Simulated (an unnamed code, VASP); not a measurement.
## HfO2 in VASP and in the unnamed code

```
Hf O
1.0
     3.03402    0.00000    0.00000
    -1.51701    2.62754    0.00000
     0.00000    0.00000   29.68409
Hf O
1 2
Direct
  0.33333 0.66667 0.30319
  0.66667 0.33333 0.34238
  0.66667 0.33333 0.26401
```

Change from the starting cell: hydrostatic strain -2.0%.

Alike in both runs: task single point; functional HSE06; k mesh 6 × 6 × 1; no spin polarisation.

```csv
,VASP,unnamed code
version,VASP 6.6.1,unnamed code
potentials or method,"VASP PAW PBE potentials, release 64 (Hf_pv, O)","plane waves, PAW"
plane-wave cutoff (eV),520,420
occupations,"gaussian, width 0.01 eV",fixed
valence electrons in the cell,22,38
```

|  | VASP | unnamed code | unnamed code less VASP |
| --- | --- | --- | --- |
| gap on the k mesh at the Fermi level (eV) | 3.71 | 3.78 | +0.067 |
| rms of the force components (eV/Å) | 0.198 | 0.093 | -0.1047 |

Atom by atom the forces differ by 0.105 eV/Å (rms over components). VASP's potentials hold 22 valence electrons a cell and the unnamed code's 38, so a difference there can come from the potentials and not from the codes. The unnamed code's warnings: stress exchange threshold loose, stress scf threshold loose.

Spin-orbit coupling is off throughout.

How long it took:

|  | VASP | unnamed code |
| --- | --- | --- |
| wall time | not given | 22 s |
| run on | 1 core | 2 threads |
| processor | Intel Xeon Platinum 8375C (Ice Lake) | AMD EPYC 7R13 (Zen 3) |
| GPUs | none | 1 NVIDIA H100 GPU |
| launch command | `mpirun -np 1 vasp_std > vasp.out` | not recorded |

Each run was timed once on a host shared with other jobs, which can slow it. A run may also have computed things that aren't shown. The unnamed code was a development build.
